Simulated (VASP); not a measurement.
SrO: relaxation of shape and atoms at fixed volume with PBE

The system is SrO.

```xyz
6
Lattice="1.7492 1.0099 9.0580 -1.7492 1.0099 9.0580 0.0000 -2.0198 9.0580" Properties=species:S:1:pos:R:3 pbc="T T T"
Sr    0.0000    0.0000   13.5870
Sr    0.0000    0.0000   16.6374
Sr    0.0000    0.0000   10.5366
O     0.0000    0.0000    0.0000
O     0.0000    0.0000   21.1179
O     0.0000    0.0000    6.0560
```

| Quantity | Value |
| --- | --- |
| Program | VASP 6.6.1 |
| Task | relaxation of shape and atoms at fixed volume |
| Functional | PBE |
| Potentials or basis | VASP PAW PBE potentials, release 64 (Sr_sv, O) |
| Cutoff | 600 eV |
| k mesh | 6 × 6 × 6 |
| Occupations | gaussian, width 0.02 eV |
| Spin | no spin polarisation |
| Dipole correction | no |
| Further INCAR settings | ALGO = Normal; EDIFF = 1e-07; IBRION = 2; EDIFFG = -0.01; NSW = 50; ISIF = 4 |

```json
{
  "Energy gained by relaxing": "0.0 meV/atom",
  "Ionic steps": "2",
  "Pressure after relaxing": "10.2 GPa",
  "Largest force after relaxing": "0.009 eV/Å",
  "Band gap on the k mesh": "3.47 eV (least direct gap 3.53 eV)"
}
```

Forces in eV/Å, atoms in the order of the input:
```
Sr   0.000  0.000  0.000
Sr   0.000  0.000 -0.009
Sr   0.000  0.000  0.009
O    0.000  0.000  0.000
O    0.000  0.000  0.007
O    0.000  0.000 -0.007
```

Stress tensor (GPa, compression positive):
```
10.20  0.00  0.00
 0.00 10.20  0.00
 0.00  0.00 10.30
```

Step by step:
```csv
step,energy change (eV),largest force (eV/Å),pressure (GPa),volume (Å³)
1,0.0000,0.0232,10.25,96.00
2,-0.0003,0.0088,10.23,96.00
```

Final structure:
```
Sr O
1.0
     1.74784    1.00912    9.07168
    -1.74784    1.00912    9.07168
     0.00000   -2.01823    9.07168
Sr O
3 3
Direct
  0.50000 0.50000 0.50000
  0.61221 0.61221 0.61221
  0.38779 0.38779 0.38779
  0.00000 0.00000 0.00000
  0.77714 0.77714 0.77714
  0.22286 0.22286 0.22286
```

Levels at points of the mesh, in eV from the valence-band top:
```csv
k point,band 22,band 23,band 24,band 25,band 26,band 27
"(0.00, 0.00, 0.00)",-0.12,0.00,0.00,4.01,4.85,6.12
"(0.50, 0.00, 0.00)",-0.48,-0.46,-0.29,3.92,4.50,6.33
"(0.50, 0.50, 0.00)",-0.45,-0.18,-0.06,3.47,5.33,5.96
"(0.50, 0.50, 0.50)",-0.42,-0.24,-0.24,4.50,5.29,5.79
```

Wall time 31 min on 1 thread of Intel(R) Xeon(R) Platinum 8488C (Sapphire Rapids) (shared host), peak memory 1 GiB.

A k mesh can miss the band edges.
